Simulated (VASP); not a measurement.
# Lu (Fm-3m) in VASP: a series of runs, part 2 of 2

VASP 6.6.1. Earlier steps stand in the parts before.

### 4 Electric field gradients, PBE

This run uses another cell than the first one, of 28.94 Å³/atom.

File INCAR:

```
SYSTEM = Lu
  ALGO = Normal
  EDIFF = 1E-8
  ENCUT = 520
  GGA = PE
  ISIF = 2
  ISMEAR = -1
  LASPH = .TRUE.
  LCHARG = .FALSE.
  LEFG = .TRUE.
  LREAL = .FALSE.
  LWAVE = .FALSE.
  NBANDS = 18
  NELM = 100
  PREC = Accurate
  SIGMA = 0.05
```

File KPOINTS:

```
k-points
0
G
  15 15 15
  0 0 0
```

File POSCAR:

```
Lu
1.0
    0.0000000000      2.4368963300      2.4368963300
    2.4368963300      0.0000000000      2.4368963300
    2.4368963300      2.4368963300      0.0000000000
Lu
1
Direct
    0.0000000000      0.0000000000      0.0000000000
```

Potentials or basis: VASP PAW PBE potentials, release 64 (Lu).

Launch:

```sh
cat potpaw_PBE.64/Lu/POTCAR > POTCAR
mpirun -np 1 vasp_std > vasp.out
```

OUTCAR:

```text
SYSTEM = Lu
   EDIFF = 1E-8
   ENCUT = 520
   GGA = PE
   ISIF = 2
   ISMEAR = -1
   LASPH = .TRUE.
   LREAL = .FALSE.
   NELM = 100
   PREC = Accurate

 ion  position               nearest neighbor table
   1  0.000  0.000  0.000-

  LATTYP: Found a face centered cubic cell.
 ALAT       =     4.8737926600

  Lattice vectors:

 A1 = (   0.0000000000,   2.4368963300,   2.4368963300)
 A2 = (   2.4368963300,   0.0000000000,   2.4368963300)
 A3 = (   2.4368963300,   2.4368963300,   0.0000000000)

Analysis of symmetry for initial positions (statically):
=====================================================================
 Subroutine PRICEL returns:
 Original cell was already a primitive cell.

 Routine SETGRP: Setting up the symmetry group for a
 face centered cubic supercell.

[... 685 lines left out ...]
  external PRESSURE =       1.4830145 kB  Pullay stress =       0.0000000 kB

 VOLUME and BASIS-vectors are now :
 -----------------------------------------------------------------------------
  energy-cutoff  :      520.00
  volume of cell :       28.94
      direct lattice vectors                 reciprocal lattice vectors
     0.000000000  2.436896330  2.436896330    -0.205179020  0.205179020  0.205179020
     2.436896330  0.000000000  2.436896330     0.205179020 -0.205179020  0.205179020
     2.436896330  2.436896330  0.000000000     0.205179020  0.205179020 -0.205179020

 POSITION                                       TOTAL-FORCE (eV/Angst)
 -----------------------------------------------------------------------------------
      0.00000      0.00000      0.00000        -0.000000      0.000000     -0.000000
 -----------------------------------------------------------------------------------
    total drift:                               -0.000000     -0.000000     -0.000000

  FREE ENERGIE OF THE ION-ELECTRON SYSTEM (eV)
  ---------------------------------------------------
  free  energy   TOTEN  =        -4.4847302433 eV

  energy  without entropy=       -4.4718997274  energy(sigma->0) =       -4.47831499

 Electric field gradients (V/A^2)
---------------------------------------------------------------------
 ion       V_xx      V_yy      V_zz      V_xy      V_xz      V_yz
---------------------------------------------------------------------
   1       0.000    -0.000    -0.000     0.001     0.001     0.001
---------------------------------------------------------------------

 Electric field gradients after diagonalization (V/A^2)
 (convention: |V_zz| > |V_xx| > |V_yy|)
----------------------------------------------------------------------
 ion       V_xx      V_yy      V_zz     asymmetry (V_yy - V_xx)/ V_zz
----------------------------------------------------------------------
   1      -0.001    -0.001     0.002       0.000
----------------------------------------------------------------------

           NMR quadrupolar parameters

 Cq : quadrupolar parameter    Cq=e*Q*V_zz/h
 eta: asymmetry parameters     (V_yy - V_xx)/ V_zz
 Q  : nuclear electric quadrupole moment in mb (millibarn)
----------------------------------------------------------------------
 ion       Cq(MHz)       eta       Q (mb)
----------------------------------------------------------------------
   1       0.000       0.000       1.000
----------------------------------------------------------------------
```

OSZICAR:

```text
N       E                     dE             d eps       ncg     rms          rms(c)
DAV:   1     0.807066043746E+02    0.80707E+02   -0.10225E+04  5368   0.460E+03
DAV:   2     0.128159591946E+01   -0.79425E+02   -0.77866E+02  4590   0.360E+02
DAV:   3    -0.437672233626E+01   -0.56583E+01   -0.55990E+01  4884   0.717E+01
DAV:   4    -0.456594123716E+01   -0.18922E+00   -0.18832E+00  6092   0.110E+01
DAV:   5    -0.456993496648E+01   -0.39937E-02   -0.39904E-02  5172   0.135E+00    0.340E+00
DAV:   6    -0.450279223857E+01    0.67143E-01   -0.19409E-01  7002   0.706E+00    0.158E+00
DAV:   7    -0.448609540934E+01    0.16697E-01   -0.31063E-02  5668   0.136E+00    0.324E-01
DAV:   8    -0.448459124472E+01    0.15042E-02   -0.44685E-03  6872   0.684E-01    0.931E-02
DAV:   9    -0.448473113839E+01   -0.13989E-03   -0.44089E-04  5138   0.257E-01    0.497E-02
DAV:  10    -0.448472999363E+01    0.11448E-05   -0.67639E-05  5724   0.734E-02    0.688E-03
DAV:  11    -0.448473055160E+01   -0.55797E-06   -0.25087E-06  4880   0.132E-02    0.371E-03
DAV:  12    -0.448473033261E+01    0.21900E-06   -0.21195E-07  5466   0.574E-03    0.471E-04
DAV:  13    -0.448473025192E+01    0.80684E-07   -0.12912E-08  3728   0.151E-03    0.120E-04
DAV:  14    -0.448473024332E+01    0.86038E-08   -0.50112E-09  3044   0.456E-04
   1 F= -.44847302E+01 E0= -.44783150E+01  d E =-.128305E-01
```

stdout:

```text
POSCAR found type information on POSCAR Lu
 POSCAR found :  1 types and       1 ions
 scaLAPACK will be used
 LDA part: xc-table for (Slater+PW92), standard interpolation
 POSCAR, INCAR and KPOINTS ok, starting setup
 FFT: planning ... GRIDC
 FFT: planning ... GRID_SOFT
 FFT: planning ... GRID
 WAVECAR not read
 entering main loop
ion   1
```

Wall time 46 s (1 thread of AMD EPYC 9R45 (Zen 5), shared host); peak memory 0.18 GiB.

What came out:

| Quantity | Value |
| --- | --- |
| Free energy | -4.4847 eV |
| Pressure | 0.1 GPa |
| Band gap on the k mesh | zero (an odd number of electrons rules out a gap without spin polarisation) |
| Largest electric field gradient by atom | under 0.05 V/Å² on every atom |

Caveat: spin-orbit coupling is left out, which moves the levels of the heavy elements.

### 5 Electric field gradients, PBE (29.52 Å³/atom)

This run uses another cell than the first one, of 29.52 Å³/atom.

INCAR: that of step 4 with these lines changed.

```diff
@@ -13,3 +13,3 @@
   NBANDS = 18
-  NELM = 100
+  NELM = 60
   PREC = Accurate
```

KPOINTS is that of step 4.

File POSCAR:

```
Lu
1.0
    0.0000000000      2.4530351867      2.4530351867
    2.4530351867      0.0000000000      2.4530351867
    2.4530351867      2.4530351867      0.0000000000
Lu
1
Direct
    0.0000000000      0.0000000000      0.0000000000
```

Potentials or basis: VASP PAW PBE potentials, release 64 (Lu).

Launch:

```sh
cat potpaw_PBE.64/Lu/POTCAR > POTCAR
mpirun -np 1 vasp_std > vasp.out
```

OUTCAR:

```text
SYSTEM = Lu
   EDIFF = 1E-8
   ENCUT = 520
   GGA = PE
   ISIF = 2
   ISMEAR = -1
   LASPH = .TRUE.
   LREAL = .FALSE.
   NELM = 60
   PREC = Accurate

 ion  position               nearest neighbor table
   1  0.000  0.000  0.000-

  LATTYP: Found a face centered cubic cell.
 ALAT       =     4.9060703734

  Lattice vectors:

 A1 = (   0.0000000000,   2.4530351867,   2.4530351867)
 A2 = (   2.4530351867,   0.0000000000,   2.4530351867)
 A3 = (   2.4530351867,   2.4530351867,   0.0000000000)

Analysis of symmetry for initial positions (statically):
=====================================================================
 Subroutine PRICEL returns:
 Original cell was already a primitive cell.

 Routine SETGRP: Setting up the symmetry group for a
 face centered cubic supercell.

[... 685 lines left out ...]
  external PRESSURE =      -6.6784063 kB  Pullay stress =       0.0000000 kB

 VOLUME and BASIS-vectors are now :
 -----------------------------------------------------------------------------
  energy-cutoff  :      520.00
  volume of cell :       29.52
      direct lattice vectors                 reciprocal lattice vectors
     0.000000000  2.453035187  2.453035187    -0.203829119  0.203829119  0.203829119
     2.453035187  0.000000000  2.453035187     0.203829119 -0.203829119  0.203829119
     2.453035187  2.453035187  0.000000000     0.203829119  0.203829119 -0.203829119

 POSITION                                       TOTAL-FORCE (eV/Angst)
 -----------------------------------------------------------------------------------
      0.00000      0.00000      0.00000         0.000000     -0.000000     -0.000000
 -----------------------------------------------------------------------------------
    total drift:                               -0.000000     -0.000000     -0.000000

  FREE ENERGIE OF THE ION-ELECTRON SYSTEM (eV)
  ---------------------------------------------------
  free  energy   TOTEN  =        -4.4839756442 eV

  energy  without entropy=       -4.4705403817  energy(sigma->0) =       -4.47725801

 Electric field gradients (V/A^2)
---------------------------------------------------------------------
 ion       V_xx      V_yy      V_zz      V_xy      V_xz      V_yz
---------------------------------------------------------------------
   1      -0.000     0.000    -0.000     0.002     0.002     0.002
---------------------------------------------------------------------

 Electric field gradients after diagonalization (V/A^2)
 (convention: |V_zz| > |V_xx| > |V_yy|)
----------------------------------------------------------------------
 ion       V_xx      V_yy      V_zz     asymmetry (V_yy - V_xx)/ V_zz
----------------------------------------------------------------------
   1      -0.002    -0.002     0.004       0.000
----------------------------------------------------------------------

           NMR quadrupolar parameters

 Cq : quadrupolar parameter    Cq=e*Q*V_zz/h
 eta: asymmetry parameters     (V_yy - V_xx)/ V_zz
 Q  : nuclear electric quadrupole moment in mb (millibarn)
----------------------------------------------------------------------
 ion       Cq(MHz)       eta       Q (mb)
----------------------------------------------------------------------
   1       0.000       0.000       1.000
----------------------------------------------------------------------
```

OSZICAR:

```text
N       E                     dE             d eps       ncg     rms          rms(c)
DAV:   1     0.837617304509E+02    0.83762E+02   -0.10173E+04  5370   0.454E+03
DAV:   2     0.161868742090E+01   -0.82143E+02   -0.80432E+02  4520   0.369E+02
DAV:   3    -0.435441423084E+01   -0.59731E+01   -0.59205E+01  4970   0.733E+01
DAV:   4    -0.456299759373E+01   -0.20858E+00   -0.20768E+00  6140   0.114E+01
DAV:   5    -0.456744195089E+01   -0.44444E-02   -0.44424E-02  5080   0.142E+00    0.341E+00
DAV:   6    -0.450241498993E+01    0.65027E-01   -0.18513E-01  7056   0.678E+00    0.160E+00
DAV:   7    -0.448534778758E+01    0.17067E-01   -0.31571E-02  5628   0.138E+00    0.319E-01
DAV:   8    -0.448383646468E+01    0.15113E-02   -0.43746E-03  6862   0.700E-01    0.935E-02
DAV:   9    -0.448397629843E+01   -0.13983E-03   -0.45198E-04  5182   0.263E-01    0.503E-02
DAV:  10    -0.448397546323E+01    0.83520E-06   -0.69051E-05  5670   0.800E-02    0.710E-03
DAV:  11    -0.448397595834E+01   -0.49511E-06   -0.24362E-06  4916   0.136E-02    0.359E-03
DAV:  12    -0.448397574828E+01    0.21006E-06   -0.19707E-07  5542   0.545E-03    0.534E-04
DAV:  13    -0.448397565826E+01    0.90027E-07   -0.15503E-08  4026   0.161E-03    0.103E-04
DAV:  14    -0.448397564784E+01    0.10416E-07   -0.46005E-09  2966   0.435E-04    0.110E-04
DAV:  15    -0.448397564420E+01    0.36362E-08   -0.71615E-10  2410   0.266E-04
   1 F= -.44839756E+01 E0= -.44772580E+01  d E =-.134353E-01
```

stdout:

```text
POSCAR found type information on POSCAR Lu
 POSCAR found :  1 types and       1 ions
 scaLAPACK will be used
 LDA part: xc-table for (Slater+PW92), standard interpolation
 POSCAR, INCAR and KPOINTS ok, starting setup
 FFT: planning ... GRIDC
 FFT: planning ... GRID_SOFT
 FFT: planning ... GRID
 WAVECAR not read
 entering main loop
ion   1
```

Run time: 48 s. Hardware: 1 thread of AMD EPYC 9R45 (Zen 5), shared host; peak memory 0.18 GiB.

What came out:

* Free energy: -4.4840 eV
* Pressure: -0.7 GPa
* Band gap on the k mesh: zero (an odd number of electrons rules out a gap without spin polarisation)
* Largest electric field gradient by atom: under 0.05 V/Å² on every atom

Levels at points of the mesh, in eV from the Fermi level:
```csv
k point,band 10,band 11,band 12,band 13,band 14,band 15
"(0.00, 0.00, 0.00)",-4.93,-4.93,-4.93,2.23,2.23,2.23
```

Caveat: spin-orbit coupling is left out, which moves the levels of the heavy elements.

### 6 Electric field gradients, PBE (30.10 Å³/atom)

This run uses another cell than the first one, of 30.10 Å³/atom.

File INCAR:

```
PREC = Accurate
ENCUT = 520
EDIFF = 1E-8
ISMEAR = -1
SIGMA = 0.05
LREAL = False
LASPH = True
NELM = 100
ALGO = Normal
ISIF = 2
LWAVE = False
LCHARG = False
GGA = PE
LEFG = True
NBANDS = 18
```

File KPOINTS:

```
regular mesh
0
Gamma
  15 15 15
```

File POSCAR:

```
Lu
1.0
    0.0000000000      2.4689644329      2.4689644329
    2.4689644329      0.0000000000      2.4689644329
    2.4689644329      2.4689644329      0.0000000000
Lu
1
Direct
    0.0000000000      0.0000000000      0.0000000000
```

Potentials or basis: VASP PAW PBE potentials, release 64 (Lu).

Launch:

```sh
cat potpaw_PBE.64/Lu/POTCAR > POTCAR
mpirun -np 1 vasp_std > vasp.out
```

OUTCAR:

```text
PREC = Accurate
   ENCUT = 520
   EDIFF = 1E-8
   ISMEAR = -1
   LREAL = False
   LASPH = True
   NELM = 100
   ISIF = 2
   GGA = PE

 ion  position               nearest neighbor table
   1  0.000  0.000  0.000-

  LATTYP: Found a face centered cubic cell.
 ALAT       =     4.9379288658

  Lattice vectors:

 A1 = (   0.0000000000,   2.4689644329,   2.4689644329)
 A2 = (   2.4689644329,   0.0000000000,   2.4689644329)
[... 710 lines left out ...]
    total drift:                               -0.000000     -0.000000     -0.000000

  FREE ENERGIE OF THE ION-ELECTRON SYSTEM (eV)
  ---------------------------------------------------
  free  energy   TOTEN  =        -4.4804102141 eV

  energy  without entropy=       -4.4663808374  energy(sigma->0) =       -4.47339553

 Electric field gradients (V/A^2)
---------------------------------------------------------------------
 ion       V_xx      V_yy      V_zz      V_xy      V_xz      V_yz
---------------------------------------------------------------------
   1       0.000    -0.000    -0.000     0.002     0.002     0.002
---------------------------------------------------------------------

 Electric field gradients after diagonalization (V/A^2)
 (convention: |V_zz| > |V_xx| > |V_yy|)
----------------------------------------------------------------------
 ion       V_xx      V_yy      V_zz     asymmetry (V_yy - V_xx)/ V_zz
----------------------------------------------------------------------
   1      -0.002    -0.002     0.004       0.000
----------------------------------------------------------------------

           NMR quadrupolar parameters

 Cq : quadrupolar parameter    Cq=e*Q*V_zz/h
 eta: asymmetry parameters     (V_yy - V_xx)/ V_zz
 Q  : nuclear electric quadrupole moment in mb (millibarn)
----------------------------------------------------------------------
 ion       Cq(MHz)       eta       Q (mb)
----------------------------------------------------------------------
   1       0.000       0.000       1.000
----------------------------------------------------------------------
```

OSZICAR:

```text
N       E                     dE             d eps       ncg     rms          rms(c)
DAV:   1     0.865499372871E+02    0.86550E+02   -0.10326E+04  5322   0.464E+03
DAV:   2     0.165269380696E+01   -0.84897E+02   -0.83082E+02  4520   0.373E+02
DAV:   3    -0.434187389900E+01   -0.59946E+01   -0.59445E+01  4932   0.738E+01
DAV:   4    -0.455837712174E+01   -0.21650E+00   -0.21490E+00  6166   0.115E+01
DAV:   5    -0.456239227464E+01   -0.40152E-02   -0.40138E-02  5138   0.139E+00    0.343E+00
DAV:   6    -0.449919035231E+01    0.63202E-01   -0.17802E-01  6932   0.648E+00    0.162E+00
DAV:   7    -0.448177147834E+01    0.17419E-01   -0.33113E-02  5692   0.141E+00    0.310E-01
DAV:   8    -0.448027163031E+01    0.14998E-02   -0.42194E-03  6844   0.709E-01    0.928E-02
DAV:   9    -0.448041035153E+01   -0.13872E-03   -0.43932E-04  5186   0.259E-01    0.454E-02
DAV:  10    -0.448041000380E+01    0.34773E-06   -0.66303E-05  5738   0.783E-02    0.787E-03
DAV:  11    -0.448041055018E+01   -0.54638E-06   -0.27337E-06  4894   0.146E-02    0.385E-03
DAV:  12    -0.448041032205E+01    0.22813E-06   -0.23433E-07  5642   0.583E-03    0.514E-04
DAV:  13    -0.448041023628E+01    0.85770E-07   -0.15922E-08  4060   0.155E-03    0.868E-05
DAV:  14    -0.448041021886E+01    0.17420E-07   -0.45890E-09  2926   0.418E-04    0.117E-04
DAV:  15    -0.448041021410E+01    0.47648E-08   -0.80614E-10  2384   0.289E-04
   1 F= -.44804102E+01 E0= -.44733955E+01  d E =-.140294E-01
```

Run time: 48 s. Hardware: 1 thread of AMD EPYC 9R45 (Zen 5), shared host; peak memory 0.19 GiB.

Results:

* Free energy: -4.4804 eV
* Pressure: -1.4 GPa
* Band gap on the k mesh: zero (an odd number of electrons rules out a gap without spin polarisation)
* Largest electric field gradient by atom: under 0.05 V/Å² on every atom

Caveat: spin-orbit coupling is left out, which moves the levels of the heavy elements.

### 7 The runs side by side

```tsv
cell	gap on the mesh (eV)	pressure (GPa)
a = 3.400 Å, angles 60.0°, 1 atom	none	2.0
a = 3.423 Å, angles 60.0°, 1 atom	none	1.0
a = 3.446 Å, angles 60.0°, 1 atom	none	0.1
a = 3.469 Å, angles 60.0°, 1 atom	none	-0.7
a = 3.492 Å, angles 60.0°, 1 atom	none	-1.4
```

Alike in all rows: task electric field gradients; level PBE; potentials or basis VASP PAW PBE potentials, release 64 (Lu); no spin polarisation; k mesh 15 × 15 × 15; cutoff (eV) 520; smearing fermi-dirac 0.05 eV.

Caveats: spin-orbit coupling is left out, which moves the levels of the heavy elements.

Total energies depend on the potentials used, so only differences within one code and one set of settings carry meaning.
